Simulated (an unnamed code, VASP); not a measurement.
# One calculation of ZnO, two programs

```
Zn O
1.0
     3.27185    0.00000    0.00000
    -1.63593    2.83351    0.00000
     0.00000    0.00000   17.50000
Zn O
2 2
Direct
  0.33333 0.66667 0.25714
  0.00000 0.00000 0.49714
  0.66667 0.33333 0.25714
  0.66667 0.33333 0.49714
```

Alike in both runs: task single point; functional PBE; dispersion D3(BJ); k mesh 9 × 9 × 1; occupations gaussian, width 0.05 eV; no spin polarisation.

```csv
,VASP,unnamed code
version,VASP 6.6.1,unnamed code
potentials or method,"VASP PAW PBE potentials, release 64 (Zn, O), cutoff 520 eV","scalar-relativistic, plane waves, PAW"
valence electrons in the cell,36,36
```

VASP gave:

- gap on the k mesh at the Fermi level (eV): 1.34
- least direct gap on the mesh (eV): 1.34
- rms of the force components (eV/Å): 0.025

Problem. What did the unnamed code give for the same quantities?

Solution. gap on the k mesh at the Fermi level (eV): 1.33; least direct gap on the mesh (eV): 1.33; rms of the force components (eV/Å): 0.025.

Cost of the runs:

- unnamed code: 2.9 s of wall time on 1 thread of an Intel Xeon 6975P-C (Granite Rapids), started by `dft run input.yaml --threads 1 --pin off --max-ram 3072MiB --backend cpu --events-out ev --progress --plain --runs-dir out`.

Each time is that of a single run on a shared host, so it is rough. A time includes anything else that the run computed. The unnamed code was a development build. These times show the scale of the cost.
